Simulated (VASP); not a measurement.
# Mo (Im-3m) in VASP: settings compared, part 3 of 3

VASP 6.6.1. Earlier steps stand in the parts before.

## (5) Electric field gradients, r2SCAN

This run uses another cell than the first one, of 15.78 Å³/atom.

File POSCAR:

```
Mo
1.0
   -1.5800313575      1.5800313575      1.5800313575
    1.5800313575     -1.5800313575      1.5800313575
    1.5800313575      1.5800313575     -1.5800313575
Mo
1
Direct
    0.0000000000      0.0000000000      0.0000000000
```

File INCAR.step1:

```
  ALGO = Normal
  EDIFF = 1E-5
  ENCUT = 440
  GGA = PE
  GGA_COMPAT = F
  ISMEAR = -1
  LASPH = T
  LCHARG = F
  LREAL = F
  LWAVE = T
  NBANDS = 13
  NELM = 120
  PREC = Accurate
  SIGMA = 0.03
```

File INCAR.step2:

```
  ALGO = Normal
  EDIFF = 1E-8
  ENCUT = 440
  GGA_COMPAT = F
  ISIF = 2
  ISMEAR = -1
  ISTART = 1
  LASPH = T
  LCHARG = F
  LEFG = T
  LMIXTAU = T
  LREAL = F
  LWAVE = F
  METAGGA = R2SCAN
  NBANDS = 13
  NELM = 120
  PREC = Accurate
  SIGMA = 0.03
```

File KPOINTS:

```
k-points
0
Gamma
  16 16 16
```

Potentials or basis: VASP PAW PBE potentials, release 64 (Mo_sv).

Command:

```sh
$ cat potpaw_PBE.64/Mo_sv/POTCAR > POTCAR
$ cp INCAR.step1 INCAR
$ mpirun -np 1 vasp_std > vasp.out
$ cp INCAR.step2 INCAR
$ mpirun -np 1 vasp_std > vasp.out
```

OUTCAR:

```text
EDIFF = 1E-8
   ENCUT = 440
   ISIF = 2
   ISMEAR = -1
   ISTART = 1
   LASPH = T
   LREAL = F
   METAGGA = R2SCAN
   NELM = 120
   PREC = Accurate

 ion  position               nearest neighbor table
   1  0.000  0.000  0.000-

  LATTYP: Found a body centered cubic cell.
 ALAT       =     3.1600627150

  Lattice vectors:

 A1 = (  -1.5800313575,   1.5800313575,   1.5800313575)
 A2 = (   1.5800313575,  -1.5800313575,   1.5800313575)
 A3 = (   1.5800313575,   1.5800313575,  -1.5800313575)

Analysis of symmetry for initial positions (statically):
=====================================================================
 Subroutine PRICEL returns:
 Original cell was already a primitive cell.

 Routine SETGRP: Setting up the symmetry group for a
 body centered cubic supercell.
[... 564 lines left out ...]
  in kB      -18.5077422    -18.5077422    -18.5077422      0.0000000      0.0000000     -0.0000000
  external PRESSURE =     -18.5077422 kB  Pullay stress =       0.0000000 kB

 VOLUME and BASIS-vectors are now :
 -----------------------------------------------------------------------------
  energy-cutoff  :      440.00
  volume of cell :       15.78
      direct lattice vectors                 reciprocal lattice vectors
    -1.580031358  1.580031358  1.580031358     0.000000000  0.316449416  0.316449416
     1.580031358 -1.580031358  1.580031358     0.316449416  0.000000000  0.316449416
     1.580031358  1.580031358 -1.580031358     0.316449416  0.316449416  0.000000000

 POSITION                                       TOTAL-FORCE (eV/Angst)
 -----------------------------------------------------------------------------------
      0.00000      0.00000      0.00000         0.000000      0.000000     -0.000000
 -----------------------------------------------------------------------------------
    total drift:                                0.000000     -0.000000      0.000000

  FREE ENERGIE OF THE ION-ELECTRON SYSTEM (eV)
  ---------------------------------------------------
  free  energy   TOTEN  =       -26.0834818821 eV

  energy  without entropy=      -26.0823157221  energy(sigma->0) =      -26.08289880

 Electric field gradients (V/A^2)
---------------------------------------------------------------------
 ion       V_xx      V_yy      V_zz      V_xy      V_xz      V_yz
---------------------------------------------------------------------
   1       0.000    -0.000     0.000    -0.000    -0.000    -0.000
---------------------------------------------------------------------

 Electric field gradients after diagonalization (V/A^2)
 (convention: |V_zz| > |V_xx| > |V_yy|)
----------------------------------------------------------------------
 ion       V_xx      V_yy      V_zz     asymmetry (V_yy - V_xx)/ V_zz
----------------------------------------------------------------------
   1       0.000     0.000    -0.001       0.000
----------------------------------------------------------------------

           NMR quadrupolar parameters

 Cq : quadrupolar parameter    Cq=e*Q*V_zz/h
 eta: asymmetry parameters     (V_yy - V_xx)/ V_zz
 Q  : nuclear electric quadrupole moment in mb (millibarn)
----------------------------------------------------------------------
 ion       Cq(MHz)       eta       Q (mb)
----------------------------------------------------------------------
   1      -0.000       0.000       1.000
----------------------------------------------------------------------
```

OUTCAR.step1:

```text
EDIFF = 1E-5
   ENCUT = 440
   GGA = PE
   ISMEAR = -1
   LASPH = T
   LREAL = F
[... 597 lines left out ...]

 POSITION                                       TOTAL-FORCE (eV/Angst)
 -----------------------------------------------------------------------------------
      0.00000      0.00000      0.00000        -0.000000      0.000000     -0.000000
 -----------------------------------------------------------------------------------
    total drift:                                0.000000      0.000000      0.000000

  FREE ENERGIE OF THE ION-ELECTRON SYSTEM (eV)
  ---------------------------------------------------
  free  energy   TOTEN  =       -10.9402255797 eV

  energy  without entropy=      -10.9390869501  energy(sigma->0) =      -10.93965626
```

OSZICAR.step1:

```text
N       E                     dE             d eps       ncg     rms          rms(c)
DAV:   1     0.793976979532E+02    0.79398E+02   -0.73823E+03  3823   0.975E+02
DAV:   2    -0.106258622981E+02   -0.90024E+02   -0.86769E+02  4380   0.284E+02
DAV:   3    -0.116044063024E+02   -0.97854E+00   -0.97653E+00  4245   0.296E+01
DAV:   4    -0.116065729730E+02   -0.21667E-02   -0.21666E-02  4265   0.170E+00
DAV:   5    -0.116065859870E+02   -0.13014E-04   -0.13012E-04  4230   0.117E-01    0.144E+01
DAV:   6    -0.110207227251E+02    0.58586E+00   -0.72975E-01  3850   0.105E+01    0.385E+00
DAV:   7    -0.109437530657E+02    0.76970E-01   -0.13896E-01  4185   0.435E+00    0.957E-01
DAV:   8    -0.109401561798E+02    0.35969E-02   -0.40514E-03  3895   0.794E-01    0.177E-01
DAV:   9    -0.109402190484E+02   -0.62869E-04   -0.10277E-04  4425   0.125E-01    0.745E-02
DAV:  10    -0.109402255797E+02   -0.65313E-05   -0.12851E-05  2917   0.424E-02
   1 F= -.10940226E+02 E0= -.10939656E+02  d E =-.113863E-02
```

It took 45 s on 1 thread of Intel Xeon 6975P-C (Granite Rapids), shared host; peak memory 0.14 GiB.

Results:

| Quantity | Value |
| --- | --- |
| Free energy | -26.0835 eV |
| Pressure | -1.9 GPa |
| Band gap on the k mesh | zero (bands 7 and 8 overlap by 5.49 eV) |
| Largest electric field gradient by atom | under 0.05 V/Å² on every atom |

Caveat: the PAW data sets were made with another functional, which shifts forces and pressure a little.

## (6) The runs side by side

```tsv
level	potentials or basis	cell	cutoff (eV)	gap on the mesh (eV)	pressure (GPa)
LDA	VASP PAW LDA potentials, release 64 (Mo_sv)	a = 2.700 Å, angles 109.5°, 1 atom	400	none	-1.3
LDA	VASP PAW LDA potentials, release 64 (Mo_sv)	a = 2.737 Å, angles 109.5°, 1 atom	400	none	-12.1
PBEsol	VASP PAW PBE potentials, release 64 (Mo_sv)	a = 2.737 Å, angles 109.5°, 1 atom	400	none	-8.2
r2SCAN	VASP PAW PBE potentials, release 64 (Mo_sv)	a = 2.737 Å, angles 109.5°, 1 atom	440	none	-1.9
```

Alike in all rows: task electric field gradients; no spin polarisation; k mesh 16 × 16 × 16; smearing fermi-dirac 0.03 eV.

Caveats: the cell stands under tension (at least some runs); the PAW data sets were made with another functional, which shifts forces and pressure a little (at least some runs).

Absolute energies hang on the potentials; compare differences alone.
